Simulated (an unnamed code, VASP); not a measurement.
## One calculation of Mo3H, two programs

```
H Mo
1.0
     0.00000    3.14850    3.14850
     3.14850    0.00000    3.14850
     3.14850    3.14850    0.00000
H Mo
1 3
Direct
  0.00000 0.00000 0.00000
  0.25000 0.25000 0.25000
  0.75000 0.75000 0.75000
  0.50000 0.50000 0.50000
```

Alike in both runs: task relaxation of cell and atoms; functional PBE; k mesh 5 × 5 × 5; occupations gaussian, width 0.2 eV; no spin polarisation.

```csv
,VASP,unnamed code
version,VASP 6.6.1,unnamed code
potentials or method,"VASP PAW PBE potentials, release 64 (H, Mo_sv)","scalar-relativistic, plane waves, PAW"
plane-wave cutoff (eV),600,420
valence electrons in the cell,43,43
```

```csv
,VASP,unnamed code,unnamed code less VASP
"gap on the k mesh at the Fermi level, each at its own relaxed structure (eV)",none,none,-
relaxed volume (Å³/atom),14.02,13.95,-0.077
relaxed length of the cell vector where the two differ most in proportion (Å),4.297,4.289,-0.0079
```

A gap of «none» marks a metal or a gap that the smearing closes.

Time and hardware:

|  | VASP | unnamed code |
| --- | --- | --- |
| wall time | not given | 5.1 s |
| run on | 1 core | 1 thread |
| processor | Intel Xeon 6975P-C (Granite Rapids) | Arm Neoverse V2 |
| launch command | `mpirun -np 1 vasp_std > vasp.out` | `dft run input.yaml --threads 1 --pin off --max-ram 2560MiB --backend cpu --events-out ev --progress --plain --runs-dir out` |

Each run was timed once on a host shared with other jobs, which can slow it. The unnamed code's time covers its whole relaxation, of 5 steps. The unnamed code was a development build. These times show the scale of the cost.
